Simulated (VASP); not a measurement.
Wanted: the native input for a VASP 6.6.1 run.

```yaml
Task: relaxation of cell and atoms
Functional: LDA
Potentials_or_basis: VASP PAW LDA potentials, release 64 (Mg, F, Br)
Cutoff: 700 eV
k_mesh: 12 × 12 × 1
Occupations: fermi-dirac, width 0.02 eV
Spin: no spin polarisation
Dipole_correction: yes
Further_INCAR_settings: ALGO = Normal; EDIFF = 1e-07; NELMDL = -8; IBRION = 2; EDIFFG = -0.005; NSW = 80; ISIF = 3
```

The structure of MgBrF lies in POSCAR:

```
MgBrF
1.0
    3.4334139354      0.0000000000      0.0000000000
   -1.7167069677      2.9734236898      0.0000000000
    0.0000000000      0.0000000000     29.3741521600
Mg F Br
1 1 1
Direct
    0.3333333333      0.6666666667      0.3152599602
    0.6666666667      0.3333333333      0.3494877342
    0.6666666667      0.3333333333      0.2544277717
```

The input as run:

INCAR

```
  ALGO = Normal
  DIPOL = 0.5 0.5 0.306
  EDIFF = 1E-7
  EDIFFG = -0.005
  ENCUT = 700
  GGA = CA
  GGA_COMPAT = False
  IBRION = 2
  IDIPOL = 3
  ISIF = 3
  ISMEAR = -1
  LASPH = True
  LATTICE_CONSTRAINTS = .TRUE. .TRUE. .FALSE.
  LCHARG = False
  LDIPOL = True
  LREAL = False
  LWAVE = False
  NELM = 120
  NELMDL = -8
  NELMIN = 4
  NSW = 80
  PREC = Accurate
  SIGMA = 0.02
```

KPOINTS

```
k-points
0
Gamma
  12 12 1
```

Potentials or basis: VASP PAW LDA potentials, release 64 (Mg, F, Br).

Launch:

```console
$ cat potpaw_LDA.64/Mg/POTCAR potpaw_LDA.64/F/POTCAR potpaw_LDA.64/Br/POTCAR > POTCAR
$ mpirun -np 1 vasp_std > vasp.out
```

Results of the run:

```
Relaxed cell                          : a = 3.325 Å, b = 3.325 Å, c = 29.374 Å, α = 90.00°, β = 90.00°, γ = 120.00°
Space group after relaxing (to 0.1 Å) : P3m1 (No. 156)
Energy gained by relaxing             : 23.2 meV/atom
Ionic steps                           : 10
Band gap on the k mesh                : 1.53 eV
```

Caveat: the relaxation moved the vacuum too, so the length across it says nothing of the material.

Wall time 14 min on 1 thread of AMD EPYC 7R13 Processor (Zen 3), on a shared host, peak memory 0.49 GiB.
